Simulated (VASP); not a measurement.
# As2N in VASP: notebook

Runs on As2N. Level: PBE. Tasks: single point.

Everything below comes from runs of VASP 6.6.1. Logs are shortened: lines on timing, memory, paths and dates and some standing lists are left out, and cuts for length are marked.

## 1. The cell of the first run

The cell holds a sheet with vacuum, 3 atoms: a = 2.952 Å, b = 2.952 Å, c = 28.064 Å, α = 90.00°, β = 90.00°, γ = 120.00°.

The cell was generated, and may not be a known phase.

## 2. Single point, PBE

The input, INCAR:

```
SYSTEM = As2N
PREC = Accurate
ENCUT = 520
EDIFF = 1E-6
ISMEAR = 0
SIGMA = 0.1
LREAL = .FALSE.
LASPH = .TRUE.
NELM = 120
ALGO = Normal
ISIF = 2
LWAVE = .FALSE.
LCHARG = .TRUE.
LDIPOL = .TRUE.
IDIPOL = 3
DIPOL = 0.5 0.5 0.303
GGA = PE
LELF = .TRUE.
LVHAR = .TRUE.
LVACPOTAV = .TRUE.
NBANDS = 14
GGA_COMPAT = .FALSE.
NELMDL = -8
```

The input, KPOINTS:

```
regular mesh
0
G
  6 6 1
  0 0 0
```

The input, POSCAR:

```
As2N
1.0
    2.9515000742     -0.0000002364      0.0000000000
   -1.4757498324      2.5560741618      0.0000000000
    0.0000000000      0.0000000000     28.0635374400
As N
2 1
Direct
    0.6666666667      0.3333333333      0.2507861359
    0.3333333333      0.6666666667      0.3549821154
    0.0000000000      0.0000000000      0.3028841256
```

Potentials or basis: VASP PAW PBE potentials, release 64 (As, N).

Started as:

```
cat potpaw_PBE.64/As/POTCAR potpaw_PBE.64/N/POTCAR > POTCAR
mpirun -np 1 vasp_std > vasp.out
```

OUTCAR:

```text
SYSTEM = As2N
   PREC = Accurate
   ENCUT = 520
   EDIFF = 1E-6
   ISMEAR = 0
   LREAL = .FALSE.
   LASPH = .TRUE.
   NELM = 120
   ISIF = 2
   GGA = PE
   NELMDL = -8

 ion  position               nearest neighbor table
   1  0.667  0.333  0.251-   3 2.25   3 2.25   3 2.25
   2  0.333  0.667  0.355-   3 2.25   3 2.25   3 2.25
   3  0.000  0.000  0.303-   1 2.25   1 2.25   1 2.25   2 2.25   2 2.25   2 2.25

  LATTYP: Found a hexagonal cell.
 ALAT       =     2.9515000742
 C/A-ratio  =     9.5082286073

  Lattice vectors:

 A1 = (   2.9515000742,  -0.0000002364,   0.0000000000)
 A2 = (  -1.4757498324,   2.5560741618,   0.0000000000)
 A3 = (   0.0000000000,   0.0000000000,  28.0635374400)

Analysis of symmetry for initial positions (statically):
=====================================================================
 Subroutine PRICEL returns:
 Original cell was already a primitive cell.

 Routine SETGRP: Setting up the symmetry group for a
 hexagonal supercell.

 Subroutine GETGRP returns: Found 12 space group operations
 (whereof  6 operations were pure point group operations)
 out of a pool of 24 trial point group operations.

The static configuration has the point symmetry C_3v.
 The point group associated with its full space group is D_3d.

Analysis of symmetry for dynamics (positions and initial velocities):
=====================================================================
 Subroutine PRICEL returns:
 Original cell was already a primitive cell.

 Routine SETGRP: Setting up the symmetry group for a
 hexagonal supercell.

 Subroutine GETGRP returns: Found 12 space group operations
 (whereof  6 operations were pure point group operations)
 out of a pool of 24 trial point group operations.

The dynamic configuration has the point symmetry C_3v.
 The point group associated with its full space group is D_3d.

 Subroutine INISYM returns: Found 12 space group operations
 (whereof  6 operations are pure point group operations),
 and found     1 'primitive' translations

----------------------------------------------------------------------------------------

                                     Primitive cell

  volume of cell :     211.7184

  direct lattice vectors                    reciprocal lattice vectors
     2.951500074 -0.000000236  0.000000000     0.338810781  0.195612460  0.000000000
    -1.475749832  2.556074162  0.000000000     0.000000031  0.391224974  0.000000000
     0.000000000  0.000000000 28.063537440     0.000000000  0.000000000  0.035633427

  length of vectors
     2.951500074  2.951500074 28.063537440     0.391224974  0.391224974  0.035633427

  position of ions in fractional coordinates (direct lattice)
     0.666666667  0.333333333  0.250786136
     0.333333333  0.666666667  0.354982115
     0.000000000  0.000000000  0.302884126

  ion indices of the primitive-cell ions
   primitive index   ion index
                 1           1
                 2           2
                 3           3

----------------------------------------------------------------------------------------

 KPOINTS: regular mesh

Automatic generation of k-mesh.
 Grid dimensions read from file:
 generate k-points for:    6    6    1

 Generating k-lattice:

  Cartesian coordinates                     Fractional coordinates (reciprocal lattice)
     0.056468464  0.032602077  0.000000000     0.166666667  0.000000000  0.000000000
     0.000000005  0.065204162  0.000000000     0.000000000  0.166666667  0.000000000
     0.000000000  0.000000000  0.035633427     0.000000000  0.000000000  1.000000000

  Length of vectors
     0.065204162  0.065204162  0.035633427

  Shift w.r.t. Gamma in fractional coordinates (k-lattice)
     0.000000000  0.000000000  0.000000000

 Subroutine IBZKPT returns following result:
 ===========================================

 Found      7 irreducible k-points:

 Following reciprocal coordinates:
            Coordinates               Weight
  0.000000  0.000000  0.000000      1.000000
  0.166667  0.000000  0.000000      6.000000
  0.333333 -0.000000  0.000000      6.000000
  0.500000  0.000000  0.000000      3.000000
  0.166667  0.166667  0.000000      6.000000
  0.333333  0.166667  0.000000     12.000000
  0.333333  0.333333  0.000000      2.000000
   k-points           NKPTS =      7   k-points in BZ     NKDIM =      7   number of bands    NBANDS=     14
   number of dos      NEDOS =    301   number of ions     NIONS =      3
   total plane-waves  NPLWV = 120960
   dimension x,y,z NGX =    24 NGY =   24 NGZ =  210
   dimension x,y,z NGXF=    48 NGYF=   48 NGZF=  420
   ions per type =               2   1
   NGX,Y,Z   is equivalent  to a cutoff of  13.52, 13.52, 12.44 a.u.
   NGXF,Y,Z  is equivalent  to a cutoff of  27.04, 27.04, 24.88 a.u.
 SYSTEM =  As2N
   PREC   = accura    normal or accurate (medium, high low for compatibility)
   ISTART =      0    job   : 0-new  1-cont  2-samecut
   ICHARG =      2    charge: 1-file 2-atom 10-const
   ISPIN  =      1    spin polarized calculation?
   LNONCOLLINEAR =      F non collinear calculations
   LSORBIT =      F    spin-orbit coupling
   LASPH  =      T    aspherical Exc in radial PAW
   ENCUT  =  520.0 eV  38.22 Ry    6.18 a.u.   5.49  5.49 52.18*2*pi/ulx,y,z
   NELM   =    120;   NELMIN=  2; NELMDL= -8     # of ELM steps
   EDIFF  = 0.1E-05   stopping-criterion for ELM
   LREAL  =      F    real-space projection
   EDIFFG = 0.1E-04   stopping-criterion for IOM
   NSW    =      0    number of steps for IOM
   IBRION =     -1    ionic relax: 0-MD 1-quasi-New 2-CG
   NFREE  =      0    steps in history (QN), initial steepest desc. (CG)
   ISIF   =      2    stress and relaxation
   ISYM   =      2    0-nonsym 1-usesym 2-fastsym
   POTIM  = 0.5000    time-step for ionic-motion
   TEBEG  =    0.0;   TEEND  =   0.0 temperature during run
   PSTRESS=    0.0 pullay stress
   NELECT =      15.0000    total number of electrons
   NUPDOWN=      -1.0000    fix difference up-down
   EMIN   =  10.00;   EMAX   =-10.00  energy-range for DOS
   EFERMI =   0.00;   METHOD = LEGACY
   ISMEAR =     0;   SIGMA  =   0.10  broadening in eV -4-tet -1-fermi 0-gaus
   EFERMI_NEDOS =   21; number of points for ismear=-14 and -15
   IALGO  =     38    algorithm
   IMIX   =      4    mixing-type and parameters
     AMIX     =   0.40;   BMIX     =  1.00
     AMIX_MAG =   1.60;   BMIX_MAG =  1.00
  volume/ion in A,a.u.               =      70.57       476.25
  Fermi-wavevector in a.u.,A,eV,Ry     =   0.677411  1.280122  6.243522  0.458886
  Thomas-Fermi vector in A             =   1.755012
   LORBIT       =      0    0 simple, 1 ext, 2 COOP (PROOUT), +10 PAW based schemes
   GGA     = PE    functional components
   LHFCALC =     F    Hartree Fock is set to
   AEXX    =    0.0000 exact exchange contribution
   IVDW    =     0    specifies the selected vdW correction
   LEPSILON=     F    determine dielectric tensor
   LRPA    =     F    only Hartree local field effects (RPA)
 non-spin polarized calculation
 Gauss-broadening in eV      SIGMA  =   0.10
  energy-cutoff  :      520.00
  volume of cell :      211.72
 maximum number of plane-waves:      5793
 NGX is ok and might be reduce to    24
   NGX = 11   NGY = 11   NGZ =105

 dipolmoment           0.000000      0.000000     -0.000022 electrons x Angstroem

 number of electron      15.0000001 magnetization

 dipolmoment           0.000000      0.000000      0.000001 electrons x Angstroem

 Free energy of the ion-electron system (eV)
  ---------------------------------------------------
  ext. energy  EPLUGINS =         0.00000000
  ---------------------------------------------------
  free energy    TOTEN  =       -14.74368428 eV

  energy without entropy =      -14.73430291  energy(sigma->0) =      -14.73899360

 E-fermi :  -1.6201     XC(G=0):  -2.7908

 val. band max:       -1.7814410827   @ k =   0.1667   0.1667   0.0000
 cond. band min:      -1.5918617098   @ k =   0.1667   0.1667   0.0000
 fundamental gap:      0.1895793729
 Fermi energy:        -1.6201472298

 k-point     1 :       0.0000    0.0000    0.0000
  band No.  band energies     occupation
      1     -19.9453      2.00000
      2     -15.4380      2.00000
      3     -11.6027      2.00000
      4      -5.8429      2.00000
      5      -3.6647      2.00000
      6      -3.6647      2.00000
      7      -1.9113      1.99996
      8       0.9633      0.00000
      9       1.8647      0.00000
     10       2.3509      0.00000
     11       2.3712      0.00000
     12       3.0125      0.00000
     13       3.0125      0.00000
     14       3.0482      0.00000

 k-point     2 :       0.1667    0.0000    0.0000
  band No.  band energies     occupation
      1     -19.4530      2.00000
      2     -14.8583      2.00000
      3     -11.3495      2.00000
      4      -5.7795      2.00000
      5      -5.4828      2.00000
      6      -4.1524      2.00000
      7      -1.0562      0.00000
      8      -0.1739      0.00000
      9       1.5553      0.00000
     10       1.9338      0.00000
     11       2.5080      0.00000
     12       2.6201      0.00000
     13       2.9924      0.00000
     14       3.0275      0.00000

 k-point     3 :       0.3333   -0.0000    0.0000
  band No.  band energies     occupation
      1     -18.1152      2.00000
      2     -13.2512      2.00000
      3     -11.5363      2.00000
      4      -7.5605      2.00000
      5      -5.9639      2.00000
      6      -4.9591      2.00000
      7      -3.0289      2.00000
      8      -2.3386      2.00000
      9       1.0072      0.00000
     10       1.2536      0.00000
     11       1.7837      0.00000
     12       3.2016      0.00000
     13       4.0071      0.00000
     14       4.5535      0.00000

 k-point     4 :       0.5000    0.0000    0.0000
  band No.  band energies     occupation
      1     -16.9856      2.00000
      2     -13.1114      2.00000
      3     -10.7183      2.00000
      4      -9.3327      2.00000
      5      -5.6145      2.00000
      6      -5.3052      2.00000
      7      -5.2453      2.00000
      8      -1.3522      0.00015
      9      -0.9989      0.00000
     10       0.7203      0.00000
     11       2.9637      0.00000
     12       3.1726      0.00000
     13       4.0563      0.00000
     14       6.0370      0.00000

 k-point     5 :       0.1667    0.1667    0.0000
  band No.  band energies     occupation
      1     -18.5284      2.00000
      2     -13.7352      2.00000
      3     -11.2676      2.00000
      4      -6.8712      2.00000
      5      -6.0719      2.00000
      6      -5.1738      2.00000
      7      -1.7814      1.97745
      8      -1.5919      0.68914
      9       0.4100      0.00000
     10       0.6116      0.00000
     11       1.9694      0.00000
     12       2.7798      0.00000
     13       3.8599      0.00000
     14       3.8928      0.00000

 k-point     6 :       0.3333    0.1667    0.0000
  band No.  band energies     occupation
      1     -17.1099      2.00000
      2     -12.4660      2.00000
      3     -11.4773      2.00000
      4      -8.3390      2.00000
      5      -6.4922      2.00000
      6      -6.0770      2.00000
      7      -3.9857      2.00000
      8      -2.2181      2.00000
      9      -0.8786      0.00000
     10       0.3203      0.00000
     11       1.3621      0.00000
     12       2.9849      0.00000
     13       5.5846      0.00000
     14       5.8731      0.00000

 k-point     7 :       0.3333    0.3333    0.0000
  band No.  band energies     occupation
      1     -16.4765      2.00000
      2     -11.7604      2.00000
      3     -11.7604      2.00000
      4      -8.1614      2.00000
      5      -7.0955      2.00000
      6      -7.0955      2.00000
      7      -3.1417      2.00000
      8      -3.1417      2.00000
      9      -2.8791      2.00000
     10       0.4826      0.00000
     11       1.9911      0.00000
     12       1.9911      0.00000
     13       7.1849      0.00000
     14       7.1849      0.00000

------------------------ aborting loop because EDIFF is reached ----------------------------------------

  FORCE on cell =-STRESS in cart. coord.  units (eV):
  Direction    XX          YY          ZZ          XY          YZ          ZX
  --------------------------------------------------------------------------------------
  -------------------------------------------------------------------------------------
  Total        0.0787146      0.0787146      0.0196727     -0.0000000      0.0000000      0.0000000
  in kB        0.5956722      0.5956722      0.1488728     -0.0000000      0.0000000      0.0000000
  external PRESSURE =       0.4467390 kB  Pullay stress =       0.0000000 kB

 VOLUME and BASIS-vectors are now :
 -----------------------------------------------------------------------------
  energy-cutoff  :      520.00
  volume of cell :      211.72
      direct lattice vectors                 reciprocal lattice vectors
     2.951500074 -0.000000236  0.000000000     0.338810781  0.195612460  0.000000000
    -1.475749832  2.556074162  0.000000000     0.000000031  0.391224974  0.000000000
     0.000000000  0.000000000 28.063537440     0.000000000  0.000000000  0.035633427

 POSITION                                       TOTAL-FORCE (eV/Angst)
 -----------------------------------------------------------------------------------
      1.47575      0.85202      7.03795         0.000000     -0.000000     -0.011759
      0.00000      1.70405      9.96205        -0.000000      0.000000      0.011759
      0.00000      0.00000      8.50000        -0.000000      0.000000     -0.000000
 -----------------------------------------------------------------------------------
    total drift:                               -0.000000     -0.000000      0.000013

  FREE ENERGIE OF THE ION-ELECTRON SYSTEM (eV)
  ---------------------------------------------------
  free  energy   TOTEN  =       -14.7436842845 eV

  energy  without entropy=      -14.7343029094  energy(sigma->0) =      -14.73899360

 vacuum level on the upper side and lower side of the slab         2.241         2.241
```

Run time: 62 s. Hardware: 1 thread of Intel Xeon 8481C, shared host; peak memory 0.33 GiB.

What came out:

* Free energy: -14.7437 eV
* Largest force: 0.012 eV/Å
* Band gap on the k mesh: zero (an odd number of electrons rules out a gap without spin polarisation)

Forces on the atoms (eV/Å):
```
As   0.000  0.000 -0.012
As   0.000  0.000  0.012
N    0.000  0.000  0.000
```

Caveat: the k points lie up to 0.41 Å⁻¹ apart, too coarse for converged energies and pressures of a metal; an odd number of electrons without spin polarisation forces a metal; a magnetic or distorted state may lie lower.

## 3. Single point, PBE

This run uses another cell than the first one.

The input, INCAR:

```
ALGO = Normal ; DIPOL = 0.5 0.5 0.287
EDIFF = 1E-6 ; ENCUT = 520
GGA = PE ; GGA_COMPAT = F
IDIPOL = 3 ; ISIF = 2
ISMEAR = 0 ; LASPH = T
LCHARG = T ; LDIPOL = T
LELF = T ; LREAL = F
LVACPOTAV = T ; LVHAR = T
LWAVE = F ; NBANDS = 14
NELM = 120 ; NELMDL = -8
PREC = Accurate ; SIGMA = 0.1
```

The input, KPOINTS:

```
k-points
0
Gamma
  18 18 1
```

The input, POSCAR:

```
As2N
1.0
    2.9304381918     -0.0000002347      0.0000000000
   -1.4652188926      2.5378340356      0.0000000000
    0.0000000000      0.0000000000     29.6482155436
As N
2 1
Direct
    0.6666666667      0.3333333333      0.2372165338
    0.3333333333      0.6666666667      0.3361737930
    0.0000000000      0.0000000000      0.2866951634
```

Potentials or basis: VASP PAW PBE potentials, release 64 (As, N).

Started as:

```
cat potpaw_PBE.64/As/POTCAR potpaw_PBE.64/N/POTCAR > POTCAR
mpirun -np 1 vasp_std > vasp.out
```

Run time: 4.5 min. Hardware: 1 thread of Intel Xeon 8481C, shared host; peak memory 0.41 GiB.

The run converged. Its results:

```yaml
Free_energy: -14.7361 eV
Largest_force: 0.019 eV/Å
Band_gap_on_the_k_mesh: zero (an odd number of electrons rules out a gap without spin polarisation)
```

Forces in eV/Å, atoms in the order of the input:
```
As   0.000  0.000 -0.019
As   0.000  0.000  0.019
N    0.000  0.000  0.000
```

Levels at points of the mesh, in eV from the Fermi level:
```
           k point  band 6  band 7  band 8  band 9  band 10  band 11
(0.00, 0.00, 0.00)   -2.04   -0.32    2.57    3.50     3.97     4.00
(0.50, 0.00, 0.00)   -3.88   -3.72    0.12    0.56     2.25     4.51
```

Caveat: an odd number of electrons without spin polarisation forces a metal; a magnetic or distorted state may lie lower.

The gap in the log of VASP goes by the Fermi energy; the results here count the filled bands.